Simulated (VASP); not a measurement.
A run of VASP 6.6.1 is set up as follows.

File INCAR:

```
PREC = Accurate
ENCUT = 520
EDIFF = 1E-6
ISMEAR = 0
SIGMA = 0.02
LREAL = False
LASPH = True
NELM = 100
ALGO = Normal
ISIF = 2
LWAVE = False
LCHARG = True
LDIPOL = True
IDIPOL = 3
DIPOL = 0.5 0.5 0.292
GGA = PE
LELF = True
LVHAR = True
LVACPOTAV = True
NBANDS = 20
```

KPOINTS

```
regular mesh
0
Gamma
  12 12 1
```

File POSCAR:

```
Te2Mo
1.0
    3.5550966322      0.0000000000      0.0000000000
   -1.7775483161      3.0788039964      0.0000000000
    0.0000000000      0.0000000000     30.8329319200
Mo Te
1 2
Direct
    0.3333333333      0.6666666667      0.2918956920
    0.6666666667      0.3333333333      0.3505301905
    0.6666666667      0.3333333333      0.2332611935
```

Potentials or basis: VASP PAW PBE potentials, release 64 (Mo_sv, Te).

The run is started by

```bash
$ cat potpaw_PBE.64/Mo_sv/POTCAR potpaw_PBE.64/Te/POTCAR > POTCAR
$ mpirun -np 1 vasp_std > vasp.out
```

Q: Predict the largest force.

A: 0.013 eV/Å.

Q: Estimate the band gap on the k mesh.

A: 1.08 eV, direct.

Forces in eV/Å, atoms in the order of the input:
```
Mo   0.000  0.000  0.000
Te   0.000  0.000  0.013
Te   0.000  0.000 -0.013
```

Caveat: spin-orbit coupling is left out, which moves the levels of the heavy elements.

Timing: the PBE single point behind this (3 atoms in its input) took 4.9 min (wall time) on one MPI rank of AMD EPYC 7R13 (Zen 3). The host was shared, so the time is rough.
